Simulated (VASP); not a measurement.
A run of VASP 6.6.1:

The input INCAR:

```
SYSTEM = PbO
ALGO = Normal
EDIFF = 1E-6
ENCUT = 600
GGA = PE
GGA_COMPAT = .False.
ISIF = 2
ISMEAR = -1
LASPH = .True.
LCHARG = .True.
LELF = .True.
LREAL = .False.
LVHAR = .True.
LWAVE = .False.
NBANDS = 17
NELM = 120
PREC = Accurate
SIGMA = 0.02
```

Contents of KPOINTS:

```
k-points
0
Gamma
  8 8 8
  0 0 0
```

Contents of POSCAR:

```
PbO
1.0
    3.1522410082     -0.0271306380     -0.0271306380
   -0.0271306380      3.1522410082     -0.0271306380
   -0.0271306380     -0.0271306380      3.1522410082
Pb O
1 1
Direct
    0.0000000000      0.0000000000      0.0000000000
    0.5000000000      0.5000000000      0.5000000000
```

Potentials or basis: VASP PAW PBE potentials, release 64 (Pb_d, O).

Command:

```sh
$ cat potpaw_PBE.64/Pb_d/POTCAR potpaw_PBE.64/O/POTCAR > POTCAR
$ mpirun -np 1 vasp_std > vasp.out
```

Hardware: 1 thread of Intel Xeon 8481C, with other jobs on the host.

**Question.** How long does it take, and how much memory?

**Answer.** It took 27 s on 1 thread of Intel Xeon 8481C, on a shared host, peak memory 0.19 GiB. Counts: scf iterations 13, k points 65.
